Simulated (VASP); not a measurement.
The system is CsAg2.

```
CELL_PARAMETERS angstrom
4.77699 0.05584 -0.07058
-2.34013 4.13507 -0.01934
-0.15895 -0.14205 10.64888
ATOMIC_POSITIONS crystal
Cs 0.99741 0.00446 0.24594
Cs 0.97871 0.00441 0.75291
Ag 0.34487 0.66744 0.00613
Ag 0.33984 0.66142 0.50011
Ag 0.67546 0.33696 0.49490
Ag 0.66371 0.32531 0.00001
```

```yaml
Program: VASP 6.6.1
Task: relaxation of cell and atoms
Functional: PBE
Potentials_or_basis: VASP PAW PBE potentials, release 64 (Cs_sv, Ag)
Cutoff: 600 eV
k_mesh: 6 × 6 × 2
Occupations: gaussian, width 0.2 eV
Spin: no spin polarisation
```

At the start: pressure 1.0 GPa; volume 35.28 Å³/atom.

Q: How do energy, volume and symmetry change on relaxing?

A: Over 13 steps the energy falls by 12.9 meV/atom and the volume is 37.05 Å³/atom (+5.0 %); space group P1 (No. 1, to 0.1 Å) before, P6/mmm (No. 191, to 0.1 Å).

Step by step:
```
step  energy change (eV)  largest force (eV/Å)  pressure (GPa)  volume (Å³)
   1              0.0000                0.3276            1.02       211.66
   2             -0.0480                0.1851            0.30       218.61
   3             -0.0564                0.1195           -0.12       223.42
   4             -0.0624                0.0993           -0.08       223.07
   5             -0.0689                0.0881            0.00       222.45
   6             -0.0660                0.1606            0.21       221.15
   7             -0.0703                0.0819            0.08       222.03
   8             -0.0730                0.0690           -0.02       222.91
   9             -0.0739                0.0590           -0.09       223.70
  10             -0.0757                0.0483           -0.03       222.85
  11             -0.0768                0.0352            0.05       221.79
  12             -0.0769                0.0318            0.07       221.49
  13             -0.0777                0.0217           -0.01       222.31
```

Final structure:
```
CELL_PARAMETERS angstrom
4.85676 -0.00298 0.00534
-2.43091 4.20491 0.00089
0.01233 0.01004 10.88942
ATOMIC_POSITIONS crystal
Cs 0.00224 0.00047 0.25066
Cs 0.99528 0.00031 0.74957
Ag 0.33283 0.66590 0.00008
Ag 0.33486 0.66679 0.49904
Ag 0.66920 0.33462 0.49973
Ag 0.66559 0.33191 0.00092
```

The PBE cell relaxation behind this (6 atoms in its input) took 35 min of wall time on one NVIDIA H100 GPU, with one MPI rank of Intel Xeon Platinum 8481C (Sapphire Rapids). Command: `mpirun -np 1 vasp_std > vasp.out`. The host and GPU were shared, so the time is rough.
